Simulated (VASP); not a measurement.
Write the native input for VASP 6.6.1 that does the following.

| Property | Result |
| --- | --- |
| Task | single point |
| Functional | PBEsol |
| Potentials or basis | VASP PAW PBE potentials, release 64 (Mg, S) |
| Cutoff | 600 eV |
| k mesh | 2 × 2 × 2 |
| Occupations | gaussian, width 0.01 eV |
| Spin | no spin polarisation |
| Dipole correction | no |
| Further INCAR settings | ALGO = Normal; EDIFF = 1e-06; NBANDS = 11 |

The structure of MgS lies in POSCAR:

```
MgS
1.0
    0.0000000000      2.8308768389      2.8308768389
    2.8308768389      0.0000000000      2.8308768389
    2.8308768389      2.8308768389      0.0000000000
Mg S
1 1
Direct
    0.0000000000      0.0000000000      0.0000000000
    0.2500000000      0.2500000000      0.2500000000
```

The input as run:

INCAR

```
ALGO = Normal
EDIFF = 1E-6
ENCUT = 600
GGA = PS
GGA_COMPAT = False
ISIF = 2
ISMEAR = 0
LASPH = True
LCHARG = True
LELF = True
LREAL = False
LVHAR = True
LWAVE = False
NBANDS = 11
NELM = 120
PREC = Accurate
SIGMA = 0.01
```

KPOINTS

```
k-points
0
Gamma
  2 2 2
```

Potentials or basis: VASP PAW PBE potentials, release 64 (Mg, S).

Launch:

```console
$ cat potpaw_PBE.64/Mg/POTCAR potpaw_PBE.64/S/POTCAR > POTCAR
$ mpirun -np 1 vasp_std > vasp.out
```

Results of the run:

- Pressure: 2.9 GPa
- Band gap on the k mesh: 3.18 eV, direct

Caveat: the k points lie up to 0.96 Å⁻¹ apart; the PAW data sets were made with another functional, which shifts forces and pressure a little.

Wall time 12 s on 1 thread of Intel Xeon 8259CL, with other jobs on the host, peak memory 0.17 GiB.
